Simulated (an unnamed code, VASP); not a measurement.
Li2Se in VASP and in the unnamed code

```
Se Li
1.0
     0.00000    3.02238    3.02238
     3.02238    0.00000    3.02238
     3.02238    3.02238    0.00000
Se Li
1 2
Direct
  0.00000 0.00000 0.00000
  0.75000 0.75000 0.75000
  0.25000 0.25000 0.25000
```

Change from the starting cell: volume scaled by 1.02.

Alike in both runs: task single point; functional PBE; k mesh 8 × 8 × 8; occupations fermi-dirac, width 0.05 eV; no spin polarisation.

|  | VASP | unnamed code |
| --- | --- | --- |
| version | VASP 6.6.1 | unnamed code |
| potentials or method | VASP PAW PBE potentials, release 64 (Se, Li_sv), cutoff 750 eV | all-electron LAPW, scalar-relativistic |

|  | VASP | unnamed code | unnamed code less VASP |
| --- | --- | --- | --- |
| gap on the k mesh at the Fermi level (eV) | 2.99 | 2.99 | +0.005 |
| least direct gap on the mesh (eV) | 3.30 | 3.30 | -0.004 |
| pressure (GPa) | -0.7 | -0.6 | +0.07 |

The unnamed code ran all-electron here, and VASP with PAW potentials.

Time and hardware:

|  | VASP | unnamed code |
| --- | --- | --- |
| wall time | not given | 2.7 s |
| run on | 1 core | 2 threads |
| processor | Intel Xeon Platinum 8124M (Skylake/Cascade Lake) | Arm Neoverse V1 |
| launch command | `mpirun -np 1 vasp_std > vasp.out` | `dft run input.yaml --threads 2 --pin off --max-ram 6144MiB --backend cpu --events-out ev --progress --plain --runs-dir out` |

Each run was timed once on a host shared with other jobs, which can slow it. A time includes anything else that the run computed. The unnamed code was a development build.
